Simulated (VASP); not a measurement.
Write the native input for VASP 6.6.1 that does the following.

```
Task                   : electric field gradients
Functional             : PBE
Potentials or basis    : VASP PAW PBE potentials, release 64 (V_sv)
Cutoff                 : 520 eV
k mesh                 : 10 × 10 × 10
Occupations            : fermi-dirac, width 0.08 eV
Spin                   : collinear spin, ferromagnetic start
Starting moments       : [1.5, 1.5] μB
Dipole correction      : no
Further INCAR settings : ALGO = Normal; EDIFF = 1e-08; NBANDS = 24
```

The structure of V lies in POSCAR:

```
V
1.0
    0.0000000000      2.7782963117      2.7782963117
    2.7782963117      0.0000000000      2.7782963117
    2.7782963117      2.7782963117      0.0000000000
V
2
Direct
    0.0000000000      0.0000000000      0.0000000000
    0.2500000000      0.2500000000      0.2500000000
```

This isn't the form of V at room conditions, which is bcc.

These files were run (other wordings do the same):

INCAR

```
ALGO     = Normal         # electronic algorithm
EDIFF    = 1E-8           # SCF threshold, eV
ENCUT    = 520            # plane-wave cutoff, eV
GGA      = PE             # functional
ISIF     = 2              # what is computed and relaxed
ISMEAR   = -1             # smearing method
ISPIN    = 2              # spin polarisation
LASPH    = True           # aspherical terms in the spheres
LCHARG   = False          # write CHGCAR
LEFG     = True         
LMAXMIX  = 4              # l up to which the mixer works
LORBIT   = 11             # projections on sites
LREAL    = False          # projectors in reciprocal space
LWAVE    = False          # write WAVECAR
MAGMOM   = 1.5 1.5        # initial moments
NBANDS   = 24             # bands
NELM     = 150            # most SCF steps
PREC     = Accurate       # precision mode
SIGMA    = 0.08           # smearing width, eV
```

KPOINTS

```
k-points
0
Gamma
  10 10 10
```

Potentials or basis: VASP PAW PBE potentials, release 64 (V_sv).

Run with:

```bash
$ cat potpaw_PBE.64/V_sv/POTCAR > POTCAR
$ mpirun -np 1 vasp_std > vasp.out
```

Results of the run:

- Pressure: -2.5 GPa
- Net moment: 3.83 μB per cell
- Site moments: V +1.72 μB
- Largest electric field gradient by atom: under 0.05 V/Å² on every atom
- Valence electrons inside the program's atomic spheres: V 11.60

Wall time 2.7 min on 1 thread of AMD EPYC (Zen 3) (shared host), peak memory 0.19 GiB.
